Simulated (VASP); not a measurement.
# Ge (P-3m1) in VASP: vibrations by perturbation theory with PBE

Aim: the vibrations by perturbation theory of Ge with PBE.

Program: VASP 6.6.1. These are calculated values, not measurements. Logs are shortened: lines on timing, memory, paths and dates and some standing lists are left out, and cuts for length are marked.

## (1) The cell of the first run

The structure is trigonal, space group P-3m1 (No. 164). Conventional cell: a = 4.090 Å, b = 4.090 Å, c = 3.327 Å, α = 90.00°, β = 90.00°, γ = 120.00°. Within 3.4 Å of Ge (site symmetry 3m) lie 8 Ge at 2.54 to 3.36 Å.

## (2) Vibrations by perturbation theory, PBE

Contents of INCAR:

```
PREC = Accurate ; ENCUT = 520
EDIFF = 1E-8 ; ISMEAR = -1
SIGMA = 0.05 ; LREAL = False
LASPH = True ; NELM = 80
ALGO = Normal ; ISIF = 2
LWAVE = False ; LCHARG = False
GGA = PE ; NBANDS = 21
IBRION = 8 ; NSW = 1
```

Contents of KPOINTS:

```
Automatic mesh
0
Gamma
  8 8 8
```

Contents of POSCAR:

```
Ge
1.0
    4.0904100000      0.0000000000      0.0000000000
   -2.0452000000      3.5424000000      0.0000000000
    0.0000000000      0.0000000000      3.3265800000
Ge
2
Direct
    0.6666700000      0.3333300000      0.1408600000
    0.3333300000      0.6666700000      0.8591400000
```

Potentials or basis: VASP PAW PBE potentials, release 64 (Ge_d).

Started as:

```console
> cat potpaw_PBE.64/Ge_d/POTCAR > POTCAR
> mpirun -np 1 vasp_std > vasp.out
```

OUTCAR:

```text
PREC = Accurate
   ENCUT = 520
   EDIFF = 1E-8
   ISMEAR = -1
   LREAL = False
   LASPH = True
   NELM = 80
   ISIF = 2
   GGA = PE
   IBRION = 8
   NSW = 1

 ion  position               nearest neighbor table
   1  0.667  0.333  0.141-   2 2.54   2 2.54   2 2.54
   2  0.333  0.667  0.859-   1 2.54   1 2.54   1 2.54

  LATTYP: Found a hexagonal cell.
 ALAT       =     4.0904100000
 C/A-ratio  =     0.8132632181

  Lattice vectors:

 A1 = (   4.0904100000,   0.0000000000,   0.0000000000)
 A2 = (  -2.0452000000,   3.5424000000,   0.0000000000)
 A3 = (   0.0000000000,   0.0000000000,   3.3265800000)

Analysis of symmetry for initial positions (statically):
=====================================================================
 Subroutine PRICEL returns:
 Original cell was already a primitive cell.

 Routine SETGRP: Setting up the symmetry group for a
 hexagonal supercell.

 Subroutine GETGRP returns: Found  4 space group operations
 (whereof  4 operations were pure point group operations)
 out of a pool of 24 trial point group operations.

The static configuration has the point symmetry C_2h.

Analysis of symmetry for dynamics (positions and initial velocities):
=====================================================================
 Subroutine PRICEL returns:
 Original cell was already a primitive cell.

 Routine SETGRP: Setting up the symmetry group for a
 hexagonal supercell.

 Subroutine GETGRP returns: Found  4 space group operations
 (whereof  4 operations were pure point group operations)
 out of a pool of 24 trial point group operations.

The dynamic configuration has the point symmetry C_2h.

 Subroutine INISYM returns: Found  4 space group operations
 (whereof  4 operations are pure point group operations),
 and found     1 'primitive' translations

----------------------------------------------------------------------------------------

                                     Primitive cell

  volume of cell :      48.2017

  direct lattice vectors                    reciprocal lattice vectors
     4.090410000  0.000000000  0.000000000     0.244474270  0.141146900  0.000000000
    -2.045200000  3.542400000  0.000000000     0.000000000  0.282294490  0.000000000
     0.000000000  0.000000000  3.326580000     0.000000000  0.000000000  0.300609034

  length of vectors
     4.090410000  4.090408390  3.326580000     0.282294379  0.282294490  0.300609034

  position of ions in fractional coordinates (direct lattice)
     0.666670000  0.333330000  0.140860000
     0.333330000  0.666670000  0.859140000

  ion indices of the primitive-cell ions
   primitive index   ion index
                 1           1
                 2           2

----------------------------------------------------------------------------------------

 KPOINTS: Automatic mesh

Automatic generation of k-mesh.
 Grid dimensions read from file:
 generate k-points for:    8    8    8

 Generating k-lattice:

  Cartesian coordinates                     Fractional coordinates (reciprocal lattice)
     0.030559284  0.017643362  0.000000000     0.125000000 -0.000000000  0.000000000
     0.000000000  0.035286811  0.000000000     0.000000000  0.125000000  0.000000000
     0.000000000  0.000000000  0.037576129     0.000000000  0.000000000  0.125000000

  Length of vectors
     0.035286797  0.035286811  0.037576129

  Shift w.r.t. Gamma in fractional coordinates (k-lattice)
     0.000000000  0.000000000  0.000000000

 Subroutine IBZKPT returns following result:
 ===========================================

 Found    150 irreducible k-points:

 Following reciprocal coordinates:
            Coordinates               Weight
  0.000000  0.000000  0.000000      1.000000
  0.125000  0.000000  0.000000      4.000000
 -0.125000  0.125000  0.000000      2.000000
  0.250000  0.000000  0.000000      4.000000
 -0.250000  0.250000  0.000000      2.000000
  0.375000  0.000000  0.000000      4.000000
[... 16 lines left out ...]
  0.125000  0.000000  0.125000      4.000000
  0.000000  0.125000  0.125000      4.000000
 [... further k-points ...]
   k-points           NKPTS =    150   k-points in BZ     NKDIM =    150   number of bands    NBANDS=     21
   number of dos      NEDOS =    301   number of ions     NIONS =      2
   total plane-waves  NPLWV =  25200
   dimension x,y,z NGX =    30 NGY =   30 NGZ =   28
   dimension x,y,z NGXF=    60 NGYF=   60 NGZF=   56
   ions per type =               2
   NGX,Y,Z   is equivalent  to a cutoff of  12.19, 12.19, 13.99 a.u.
   NGXF,Y,Z  is equivalent  to a cutoff of  24.39, 24.39, 27.99 a.u.
 SYSTEM =  unknown system
   PREC   = accura    normal or accurate (medium, high low for compatibility)
   ISTART =      0    job   : 0-new  1-cont  2-samecut
   ICHARG =      2    charge: 1-file 2-atom 10-const
   ISPIN  =      1    spin polarized calculation?
   LNONCOLLINEAR =      F non collinear calculations
   LSORBIT =      F    spin-orbit coupling
   LASPH  =      T    aspherical Exc in radial PAW
   ENCUT  =  520.0 eV  38.22 Ry    6.18 a.u.   7.61  7.61  6.19*2*pi/ulx,y,z
   NELM   =     80;   NELMIN=  2; NELMDL= -5     # of ELM steps
   EDIFF  = 0.1E-07   stopping-criterion for ELM
   LREAL  =      F    real-space projection
   EDIFFG = 0.1E-06   stopping-criterion for IOM
   NSW    =      1    number of steps for IOM
   IBRION =      8    ionic relax: 0-MD 1-quasi-New 2-CG
   NFREE  =      0    steps in history (QN), initial steepest desc. (CG)
   ISIF   =      2    stress and relaxation
   ISYM   =      2    0-nonsym 1-usesym 2-fastsym
   POTIM  = 0.5000    time-step for ionic-motion
   TEBEG  =    0.0;   TEEND  =   0.0 temperature during run
   PSTRESS=    0.0 pullay stress
   NELECT =      28.0000    total number of electrons
   NUPDOWN=      -1.0000    fix difference up-down
   EMIN   =  10.00;   EMAX   =-10.00  energy-range for DOS
   EFERMI =   0.00;   METHOD = LEGACY
   ISMEAR =    -1;   SIGMA  =   0.05  broadening in eV -4-tet -1-fermi 0-gaus
   EFERMI_NEDOS =   21; number of points for ismear=-14 and -15
   IALGO  =     38    algorithm
   IMIX   =      4    mixing-type and parameters
     AMIX     =   0.40;   BMIX     =  1.00
     AMIX_MAG =   1.60;   BMIX_MAG =  1.00
  volume/ion in A,a.u.               =      24.10       162.64
  Fermi-wavevector in a.u.,A,eV,Ry     =   1.365966  2.581302 25.386626  1.865864
  Thomas-Fermi vector in A             =   2.492148
   LORBIT       =      0    0 simple, 1 ext, 2 COOP (PROOUT), +10 PAW based schemes
   GGA     = PE    functional components
   LHFCALC =     F    Hartree Fock is set to
   AEXX    =    0.0000 exact exchange contribution
   IVDW    =     0    specifies the selected vdW correction
   LEPSILON=     F    determine dielectric tensor
   LRPA    =     F    only Hartree local field effects (RPA)
 non-spin polarized calculation
  energy-cutoff  :      520.00
  volume of cell :       48.20
 maximum number of plane-waves:      1320
   NGX = 15   NGY = 15   NGZ = 13

--------------------------------------- Ionic step        1  -------------------------------------------

 number of electron      27.9999958 magnetization

 Free energy of the ion-electron system (eV)
  ---------------------------------------------------
  ext. energy  EPLUGINS =         0.00000000
  ---------------------------------------------------
  free energy    TOTEN  =        -8.42545924 eV

  energy without entropy =       -8.41691474  energy(sigma->0) =       -8.42118699

 E-fermi :   4.2205     XC(G=0):  -9.8134

 val. band max:        4.2204845918   @ k =   0.3750  -0.2500   0.3750
 cond. band min:       4.2418340083   @ k =   0.2500   0.1250   0.3750
 fundamental gap:      0.0213494165
 Fermi energy:         4.2205431250

 k-point     1 :       0.0000    0.0000    0.0000
  band No.  band energies     occupation
      1     -20.3781      2.00000
      2     -20.3781      2.00000
      3     -20.3306      2.00000
      4     -20.3108      2.00000
      5     -20.3107      2.00000
      6     -20.3107      2.00000
[... 565 lines left out ...]
     20      13.9262      0.00000
     21      15.5136      0.00000

 [... further k-points ...]

------------------------ aborting loop because EDIFF is reached ----------------------------------------

  FORCE on cell =-STRESS in cart. coord.  units (eV):
  Direction    XX          YY          ZZ          XY          YZ          ZX
  --------------------------------------------------------------------------------------
  -------------------------------------------------------------------------------------
  Total       -0.0881727     -0.0879704     -1.2616950      0.0001752      0.0001510     -0.0002615
  in kB       -2.9307751     -2.9240481    -41.9375017      0.0058231      0.0050188     -0.0086935
  external PRESSURE =     -15.9307749 kB  Pullay stress =       0.0000000 kB

 VOLUME and BASIS-vectors are now :
 -----------------------------------------------------------------------------
  energy-cutoff  :      520.00
  volume of cell :       48.20
      direct lattice vectors                 reciprocal lattice vectors
     4.090410000  0.000000000  0.000000000     0.244474270  0.141146900  0.000000000
    -2.045200000  3.542400000  0.000000000     0.000000000  0.282294490  0.000000000
     0.000000000  0.000000000  3.326580000     0.000000000  0.000000000  0.300609034

 POSITION                                       TOTAL-FORCE (eV/Angst)
 -----------------------------------------------------------------------------------
      2.04523      1.18079      0.46858        -0.000270      0.000156      0.003270
     -0.00002      2.36161      2.85800         0.000270     -0.000156     -0.003270
 -----------------------------------------------------------------------------------
    total drift:                                0.000000      0.000000      0.000000

  FREE ENERGIE OF THE ION-ELECTRON SYSTEM (eV)
  ---------------------------------------------------
  free  energy   TOTEN  =        -8.4254592378 eV

  energy  without entropy=       -8.4169147374  energy(sigma->0) =       -8.42118699

[... ionic steps 2 to 3 ...]

--------------------------------------- Ionic step        4  -------------------------------------------

------------------------ aborting loop because EDIFF is reached ----------------------------------------

[... ionic steps 5 to 5 ...]

--------------------------------------- Ionic step        6  -------------------------------------------

 Free energy of the ion-electron system (eV)
  ---------------------------------------------------
  ---------------------------------------------------
  free energy    TOTEN  =        -0.19001275 eV

  energy without entropy =       -0.19001254

------------------------ aborting loop because EDIFF is reached ----------------------------------------

 INTERNAL STRAIN TENSOR  FOR ION    1  DIRECTION 3   (eV/Angst):
 -----------------------------------------------------------------------------
    -3.14343  0.04441  0.02054
     0.04441 -3.09214 -0.01186
    -0.07767  0.04484 -3.36827

 INTERNAL STRAIN TENSOR FOR ION    2 for displacements in x,y,z  (eV/Angst):
          X           Y           Z          XY          YZ          ZX
  --------------------------------------------------------------------------------
  x    -0.00309    -0.00480     0.00761    -4.71407     0.01628     6.56934
  y    -5.05588     5.06043    -0.00440     0.59859     6.08003    -0.01391
  z     3.14343     3.09214     3.36827    -0.04441    -0.04484    -0.02054

 SECOND DERIVATIVES (NOT SYMMETRIZED)
 ------------------------------------
               1X          1Y          1Z          2X          2Y          2Z
  1X    -6.894103   -0.000573   -0.000033    6.894103    0.000573    0.000033
  1Y    -0.000573   -6.894758    0.000019    0.000573    6.894758   -0.000019
  1Z     0.000847   -0.000489   -1.640165   -0.000847    0.000489    1.640165
  2X     6.894103    0.000573    0.000033   -6.894103   -0.000573   -0.000033
  2Y     0.000573    6.894758   -0.000019   -0.000573   -6.894758    0.000019
  2Z    -0.000847    0.000489    1.640165    0.000847   -0.000489   -1.640165

 Eigenvectors and eigenvalues of the dynamical matrix
 ----------------------------------------------------

   1 f  =    6.812986 THz    42.807254 2PiTHz  227.256751 cm-1    28.176233 meV
             X         Y         Z           dx          dy          dz
      2.045227  1.180788  0.468582    -0.355006   -0.611532    0.000000
     -0.000017  2.361612  2.857998     0.355006    0.611532   -0.000000
[... 11 lines left out ...]
   4 f  =    0.000000 THz     0.000000 2PiTHz    0.000001 cm-1     0.000000 meV
             X         Y         Z           dx          dy          dz
      2.045227  1.180788  0.468582     0.057758   -0.692099   -0.132903
     -0.000017  2.361612  2.857998     0.057758   -0.692099   -0.132903

   5 f/i=    0.000000 THz     0.000001 2PiTHz    0.000003 cm-1     0.000000 meV
             X         Y         Z           dx          dy          dz
      2.045227  1.180788  0.468582    -0.122436    0.121467   -0.685752
     -0.000017  2.361612  2.857998    -0.122436    0.121467   -0.685752

   6 f/i=    0.000000 THz     0.000001 2PiTHz    0.000004 cm-1     0.000000 meV
             X         Y         Z           dx          dy          dz
      2.045227  1.180788  0.468582     0.694027    0.079026   -0.109916
     -0.000017  2.361612  2.857998     0.694027    0.079026   -0.109916

--------------------------------------------------------------------------------------------------------

 ELASTIC MODULI CONTR FROM IONIC RELAXATION (kBar)
 Direction    XX          YY          ZZ          XY          YZ          ZX
 --------------------------------------------------------------------------------
 XX        -323.5016    -73.6376   -214.6901     17.3779    151.0645      1.0293
 YY         -73.6376   -317.1992   -210.9513    -11.9204   -145.5047      1.7673
 ZZ        -214.6901   -210.9513   -229.9198      3.2377      3.2033      1.1340
 XY          17.3779    -11.9204      3.2377   -108.9129    -17.2278    149.3332
 YZ         151.0645   -145.5047      3.2033    -17.2278   -178.2557     -0.1105
 ZX           1.0293      1.7673      1.1340    149.3332     -0.1105   -208.0814
 --------------------------------------------------------------------------------
```

Run time: 22 min. Hardware: 1 thread of Intel Xeon 8259CL, shared host; peak memory 0.53 GiB.

What came out:

| Item | Value |
| --- | --- |
| Highest phonon frequency at Γ | 227 cm⁻¹ |

Phonon frequencies in cm⁻¹ (negative: imaginary):
```tsv
q point	frequencies
(0.000, 0.000, 0.000)	0 0 0 111 227 227
```

Caveat: the cell stands under pressure or tension, which shifts response properties.
